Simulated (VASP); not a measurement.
# Sn (Fd-3m) in VASP: notebook

Sn is run at these levels: LDA; tasks: single point, relaxation of volume and atoms at fixed shape.

All numbers are computed with VASP 6.6.1; they aren't measurements. Logs are shortened: lines on timing, memory, paths and dates and some standing lists are left out, and cuts for length are marked.

### 1 The cell of the first run

The structure is cubic, space group Fd-3m (No. 227). The conventional cell has a = 6.474 Å, b = 6.474 Å, c = 6.474 Å, α = 90.00°, β = 90.00°, γ = 90.00°. Within 3.7 Å of Sn (site symmetry -43m) lie 4 Sn at 2.80 Å.

This isn't the form of Sn at room conditions, which is tetragonal (white tin).

### 2 Single point, LDA

Contents of INCAR:

```
  PREC = Accurate
  ENCUT = 500
  EDIFF = 1E-6
  ISMEAR = -1
  SIGMA = 0.05
  LREAL = F
  LASPH = T
  NELM = 120
  ALGO = Normal
  ISIF = 2
  LWAVE = F
  LCHARG = F
  NBANDS = 21
  GGA_COMPAT = F
```

Contents of KPOINTS:

```
Automatic mesh
0
Gamma
  7 7 7
```

Contents of POSCAR:

```
Sn
1.0
    0.0000000000      3.2371257455      3.2371257455
    3.2371257455      0.0000000000      3.2371257455
    3.2371257455      3.2371257455      0.0000000000
Sn
2
Direct
    0.0000000000      0.0000000000      0.0000000000
    0.2500000000      0.2500000000      0.2500000000
```

Potentials or basis: VASP PAW LDA potentials, release 64 (Sn_d).

Started as:

```bash
$ cat potpaw_LDA.64/Sn_d/POTCAR > POTCAR
$ mpirun -np 1 vasp_std > vasp.out
```

OUTCAR:

```text
PREC = Accurate
   ENCUT = 500
   EDIFF = 1E-6
   ISMEAR = -1
   LREAL = F
   LASPH = T
   NELM = 120
   ISIF = 2

 ion  position               nearest neighbor table
   1  0.000  0.000  0.000-   2 2.80   2 2.80   2 2.80   2 2.80
   2  0.250  0.250  0.250-   1 2.80   1 2.80   1 2.80   1 2.80

  LATTYP: Found a face centered cubic cell.
 ALAT       =     6.4742514910

  Lattice vectors:

 A1 = (   0.0000000000,   3.2371257455,   3.2371257455)
 A2 = (   3.2371257455,   0.0000000000,   3.2371257455)
 A3 = (   3.2371257455,   3.2371257455,   0.0000000000)

Analysis of symmetry for initial positions (statically):
=====================================================================
 Subroutine PRICEL returns:
 Original cell was already a primitive cell.

 Routine SETGRP: Setting up the symmetry group for a
 face centered cubic supercell.

 Subroutine GETGRP returns: Found 48 space group operations
 (whereof 24 operations were pure point group operations)
 out of a pool of 48 trial point group operations.

The static configuration has the point symmetry T_d .
 The point group associated with its full space group is O_h .

Analysis of symmetry for dynamics (positions and initial velocities):
=====================================================================
 Subroutine PRICEL returns:
 Original cell was already a primitive cell.

 Routine SETGRP: Setting up the symmetry group for a
 face centered cubic supercell.

 Subroutine GETGRP returns: Found 48 space group operations
 (whereof 24 operations were pure point group operations)
 out of a pool of 48 trial point group operations.

The dynamic configuration has the point symmetry T_d .
 The point group associated with its full space group is O_h .

 Subroutine INISYM returns: Found 48 space group operations
 (whereof 24 operations are pure point group operations),
 and found     1 'primitive' translations

----------------------------------------------------------------------------------------

                                     Primitive cell

  volume of cell :      67.8436

  direct lattice vectors                    reciprocal lattice vectors
     0.000000000  3.237125746  3.237125746    -0.154458010  0.154458010  0.154458010
     3.237125746  0.000000000  3.237125746     0.154458010 -0.154458010  0.154458010
     3.237125746  3.237125746  0.000000000     0.154458010  0.154458010 -0.154458010

  length of vectors
     4.577987132  4.577987132  4.577987132     0.267529121  0.267529121  0.267529121

  position of ions in fractional coordinates (direct lattice)
     0.000000000  0.000000000  0.000000000
     0.250000000  0.250000000  0.250000000

  ion indices of the primitive-cell ions
   primitive index   ion index
                 1           1
                 2           2

----------------------------------------------------------------------------------------

 KPOINTS: Automatic mesh

Automatic generation of k-mesh.
 Grid dimensions read from file:
 generate k-points for:    7    7    7

 Generating k-lattice:

  Cartesian coordinates                     Fractional coordinates (reciprocal lattice)
    -0.022065430  0.022065430  0.022065430     0.142857143  0.000000000  0.000000000
     0.022065430 -0.022065430  0.022065430     0.000000000  0.142857143  0.000000000
     0.022065430  0.022065430 -0.022065430     0.000000000  0.000000000  0.142857143

  Length of vectors
     0.038218446  0.038218446  0.038218446

  Shift w.r.t. Gamma in fractional coordinates (k-lattice)
     0.000000000  0.000000000  0.000000000

 Subroutine IBZKPT returns following result:
 ===========================================

 Found     20 irreducible k-points:

 Following reciprocal coordinates:
            Coordinates               Weight
  0.000000  0.000000  0.000000      1.000000
  0.142857  0.000000  0.000000      8.000000
  0.285714  0.000000  0.000000      8.000000
  0.428571  0.000000  0.000000      8.000000
  0.142857  0.142857  0.000000      6.000000
  0.285714  0.142857  0.000000     24.000000
[... 12 lines left out ...]
 -0.428571  0.428571  0.142857     24.000000
 -0.285714  0.428571  0.142857     24.000000
   k-points           NKPTS =     20   k-points in BZ     NKDIM =     20   number of bands    NBANDS=     21
   number of dos      NEDOS =    301   number of ions     NIONS =      2
   total plane-waves  NPLWV =  46656
   dimension x,y,z NGX =    36 NGY =   36 NGZ =   36
   dimension x,y,z NGXF=    72 NGYF=   72 NGZF=   72
   ions per type =               2
   NGX,Y,Z   is equivalent  to a cutoff of  13.07, 13.07, 13.07 a.u.
   NGXF,Y,Z  is equivalent  to a cutoff of  26.15, 26.15, 26.15 a.u.
 SYSTEM =  unknown system
   PREC   = accura    normal or accurate (medium, high low for compatibility)
   ISTART =      0    job   : 0-new  1-cont  2-samecut
   ICHARG =      2    charge: 1-file 2-atom 10-const
   ISPIN  =      1    spin polarized calculation?
   LNONCOLLINEAR =      F non collinear calculations
   LSORBIT =      F    spin-orbit coupling
   LASPH  =      T    aspherical Exc in radial PAW
   ENCUT  =  500.0 eV  36.75 Ry    6.06 a.u.   8.35  8.35  8.35*2*pi/ulx,y,z
   NELM   =    120;   NELMIN=  2; NELMDL= -5     # of ELM steps
   EDIFF  = 0.1E-05   stopping-criterion for ELM
   LREAL  =      F    real-space projection
   EDIFFG = 0.1E-04   stopping-criterion for IOM
   NSW    =      0    number of steps for IOM
   IBRION =     -1    ionic relax: 0-MD 1-quasi-New 2-CG
   NFREE  =      0    steps in history (QN), initial steepest desc. (CG)
   ISIF   =      2    stress and relaxation
   ISYM   =      2    0-nonsym 1-usesym 2-fastsym
   POTIM  = 0.5000    time-step for ionic-motion
   TEBEG  =    0.0;   TEEND  =   0.0 temperature during run
   PSTRESS=    0.0 pullay stress
   NELECT =      28.0000    total number of electrons
   NUPDOWN=      -1.0000    fix difference up-down
   EMIN   =  10.00;   EMAX   =-10.00  energy-range for DOS
   EFERMI =   0.00;   METHOD = LEGACY
   ISMEAR =    -1;   SIGMA  =   0.05  broadening in eV -4-tet -1-fermi 0-gaus
   EFERMI_NEDOS =   21; number of points for ismear=-14 and -15
   IALGO  =     38    algorithm
   IMIX   =      4    mixing-type and parameters
     AMIX     =   0.40;   BMIX     =  1.00
     AMIX_MAG =   1.60;   BMIX_MAG =  1.00
  volume/ion in A,a.u.               =      33.92       228.92
  Fermi-wavevector in a.u.,A,eV,Ry     =   1.218872  2.303333 20.213466  1.485648
  Thomas-Fermi vector in A             =   2.354143
   LORBIT       =      0    0 simple, 1 ext, 2 COOP (PROOUT), +10 PAW based schemes
   GGA     = CA    functional components
   LHFCALC =     F    Hartree Fock is set to
   AEXX    =    0.0000 exact exchange contribution
   IVDW    =     0    specifies the selected vdW correction
   LEPSILON=     F    determine dielectric tensor
   LRPA    =     F    only Hartree local field effects (RPA)
 non-spin polarized calculation
  energy-cutoff  :      500.00
  volume of cell :       67.84
 maximum number of plane-waves:      1759
 NGX is ok and might be reduce to    36

 number of electron      28.0000006 magnetization

 Free energy of the ion-electron system (eV)
  ---------------------------------------------------
  ext. energy  EPLUGINS =         0.00000000
  ---------------------------------------------------
  free energy    TOTEN  =        -8.92577375 eV

  energy without entropy =       -8.92344137  energy(sigma->0) =       -8.92460756

 E-fermi :   5.3492     XC(G=0):  -9.2231

 val. band max:        5.1763326330   @ k =   0.1429   0.0000   0.0000
 cond. band min:       5.3901515138   @ k =   0.4286   0.0000   0.0000
 fundamental gap:      0.2138188807
 Fermi energy:         5.3491950858

 k-point     1 :       0.0000    0.0000    0.0000
  band No.  band energies     occupation
      1     -16.1813      2.00000
      2     -16.1813      2.00000
      3     -16.1813      2.00000
      4     -16.1188      2.00000
      5     -16.1188      2.00000
      6     -15.8007      2.00000
[... 13 lines left out ...]
     20      13.5012      0.00000
     21      13.5012      0.00000

 k-point     2 :       0.1429    0.0000    0.0000
  band No.  band energies     occupation
      1     -16.1947      2.00000
      2     -16.1947      2.00000
      3     -16.1763      2.00000
      4     -16.0995      2.00000
      5     -16.0995      2.00000
      6     -15.8264      2.00000
[... 13 lines left out ...]
     20      12.4705      0.00000
     21      12.4705      0.00000

 k-point     3 :       0.2857    0.0000    0.0000
  band No.  band energies     occupation
      1     -16.2107      2.00000
      2     -16.2107      2.00000
      3     -16.1648      2.00000
      4     -16.0720      2.00000
      5     -16.0720      2.00000
      6     -15.8500      2.00000
[... 13 lines left out ...]
     20      12.4828      0.00000
     21      12.4828      0.00000

 k-point     4 :       0.4286    0.0000    0.0000
  band No.  band energies     occupation
      1     -16.2177      2.00000
      2     -16.2177      2.00000
      3     -16.1551      2.00000
      4     -16.0580      2.00000
      5     -16.0580      2.00000
      6     -15.8602      2.00000
[... 13 lines left out ...]
     20      13.7286      0.00000
     21      13.7286      0.00000

 k-point     5 :       0.1429    0.1429    0.0000
  band No.  band energies     occupation
      1     -16.1925      2.00000
      2     -16.1925      2.00000
      3     -16.1899      2.00000
      4     -16.1022      2.00000
      5     -16.0784      2.00000
      6     -15.8654      2.00000
[... 13 lines left out ...]
     20      11.5631      0.00000
     21      13.7269      0.00000
[... 286 lines left out ...]
     20      13.6607      0.00000
     21      14.3896      0.00000

 k-point    18 :      -0.4286    0.2857    0.1429
  band No.  band energies     occupation
      1     -16.2493      2.00000
      2     -16.2345      2.00000
      3     -16.1036      2.00000
      4     -16.0268      2.00000
      5     -15.9943      2.00000
      6     -15.9463      2.00000
[... 13 lines left out ...]
     20      13.8473      0.00000
     21      14.5079      0.00000

 k-point    19 :      -0.4286    0.4286    0.1429
  band No.  band energies     occupation
      1     -16.2449      2.00000
      2     -16.2425      2.00000
      3     -16.0955      2.00000
      4     -16.0232      2.00000
      5     -15.9917      2.00000
      6     -15.9335      2.00000
[... 13 lines left out ...]
     20      14.4187      0.00000
     21      15.6891      0.00000

 k-point    20 :      -0.2857    0.4286    0.1429
  band No.  band energies     occupation
      1     -16.2565      2.00000
      2     -16.2434      2.00000
      3     -16.0708      2.00000
      4     -16.0007      2.00000
      5     -15.9810      2.00000
      6     -15.9478      2.00000
[... 13 lines left out ...]
     20      14.1792      0.00000
     21      15.8780      0.00000

------------------------ aborting loop because EDIFF is reached ----------------------------------------

  FORCE on cell =-STRESS in cart. coord.  units (eV):
  Direction    XX          YY          ZZ          XY          YZ          ZX
  --------------------------------------------------------------------------------------
  -------------------------------------------------------------------------------------
  Total        0.0159294      0.0159294      0.0159294     -0.0000000      0.0000000     -0.0000000
  in kB        0.3761843      0.3761843      0.3761843     -0.0000000      0.0000000     -0.0000000
  external PRESSURE =       0.3761843 kB  Pullay stress =       0.0000000 kB

 VOLUME and BASIS-vectors are now :
 -----------------------------------------------------------------------------
  energy-cutoff  :      500.00
  volume of cell :       67.84
      direct lattice vectors                 reciprocal lattice vectors
     0.000000000  3.237125746  3.237125746    -0.154458010  0.154458010  0.154458010
     3.237125746  0.000000000  3.237125746     0.154458010 -0.154458010  0.154458010
     3.237125746  3.237125746  0.000000000     0.154458010  0.154458010 -0.154458010

 POSITION                                       TOTAL-FORCE (eV/Angst)
 -----------------------------------------------------------------------------------
      0.00000      0.00000      0.00000        -0.000000     -0.000000     -0.000000
      1.61856      1.61856      1.61856         0.000000      0.000000      0.000000
 -----------------------------------------------------------------------------------
    total drift:                                0.000000      0.000000      0.000000

  FREE ENERGIE OF THE ION-ELECTRON SYSTEM (eV)
  ---------------------------------------------------
  free  energy   TOTEN  =        -8.9257737458 eV

  energy  without entropy=       -8.9234413673  energy(sigma->0) =       -8.92460756
```

Wall time 20 s (1 thread of Intel Xeon 8481C, shared host); peak memory 0.17 GiB.

What came out:

| Item | Value |
| --- | --- |
| Free energy | -8.9258 eV |
| Pressure | 0.0 GPa |
| Band gap on the k mesh | zero (bands 14 and 15 overlap by 0.14 eV) |

Levels at points of the mesh, in eV from the Fermi level:
```csv
k point,band 10,band 11,band 12,band 13,band 14,band 15,band 16,band 17,band 18,band 19
"(0.00, 0.00, 0.00)",-21.14,-10.60,-0.65,0.18,0.18,0.18,2.24,2.24,2.24,4.96
```

Caveat: spin-orbit coupling is left out, which moves the levels of the heavy elements.

### 3 Relaxation of volume and atoms at fixed shape, LDA

This run uses another cell than the first one, of 33.80 Å³/atom.

Contents of INCAR:

```
SYSTEM = Sn
PREC = Accurate ; ENCUT = 500
EDIFF = 1E-7 ; ISMEAR = -1
SIGMA = 0.05 ; LREAL = .FALSE.
LASPH = .TRUE. ; NELM = 120
ALGO = Normal ; ISIF = 8
LWAVE = .FALSE. ; LCHARG = .FALSE.
GGA = CA ; IBRION = 2
NSW = 80 ; EDIFFG = -0.02
GGA_COMPAT = .FALSE. ; NELMIN = 4
```

Contents of KPOINTS:

```
Automatic mesh
0
G
  7 7 7
  0 0 0
```

Contents of POSCAR:

```
Sn
1.0
    0.0000000000      3.2333428000      3.2333428000
    3.2333428000      0.0000000000      3.2333428000
    3.2333428000      3.2333428000      0.0000000000
Sn
2
Direct
    0.0000000000      0.0000000000      0.0000000000
    0.2500000000      0.2500000000      0.2500000000
```

Potentials or basis: VASP PAW LDA potentials, release 64 (Sn_d).

Started as:

```bash
$ cat potpaw_LDA.64/Sn_d/POTCAR > POTCAR
$ mpirun -np 1 vasp_std > vasp.out
```

Run time: 30 s. Hardware: 1 thread of Intel Xeon 8481C, shared host; peak memory 0.18 GiB.

It converged, with:

| Item | Value |
| --- | --- |
| Free energy | -8.9257 eV |
| Relaxed volume | 33.97 Å³/atom |
| Relaxed cell | a = 4.580 Å, b = 4.580 Å, c = 4.580 Å, α = 60.00°, β = 60.00°, γ = 60.00° |
| Space group after relaxing (to 0.1 Å) | Fd-3m (No. 227) |
| Energy gained by relaxing | 0.1 meV/atom |
| Ionic steps | 2 |
| Pressure after relaxing | -0.1 GPa |
| Band gap on the k mesh | zero (bands 14 and 15 overlap by 0.14 eV) |

The path:
| step | energy change (eV) | largest force (eV/Å) | pressure (GPa) | volume (Å³) |
| --- | --- | --- | --- | --- |
| 1 | 0.0000 | 0.0000 | 0.16 | 67.61 |
| 2 | -0.0001 | 0.0000 | -0.05 | 67.94 |

Final structure:
```yaml
crystal:
  lattice:
    - [0.00000, 3.23867, 3.23867]
    - [3.23867, 0.00000, 3.23867]
    - [3.23867, 3.23867, 0.00000]
  atoms:
    - { symbol: Sn, position: [0.00000, 0.00000, 0.00000] }
    - { symbol: Sn, position: [0.25000, 0.25000, 0.25000] }
```

Levels at points of the mesh, in eV from the Fermi level:
| k point | band 11 | band 12 | band 13 | band 14 | band 15 | band 16 | band 17 | band 18 |
| --- | --- | --- | --- | --- | --- | --- | --- | --- |
| (0.00, 0.00, 0.00) | -10.59 | -0.66 | 0.18 | 0.18 | 0.18 | 2.24 | 2.24 | 2.24 |

Caveat: spin-orbit coupling is left out, which moves the levels of the heavy elements.

The gap in the log of VASP goes by the Fermi energy; the results here count the filled bands.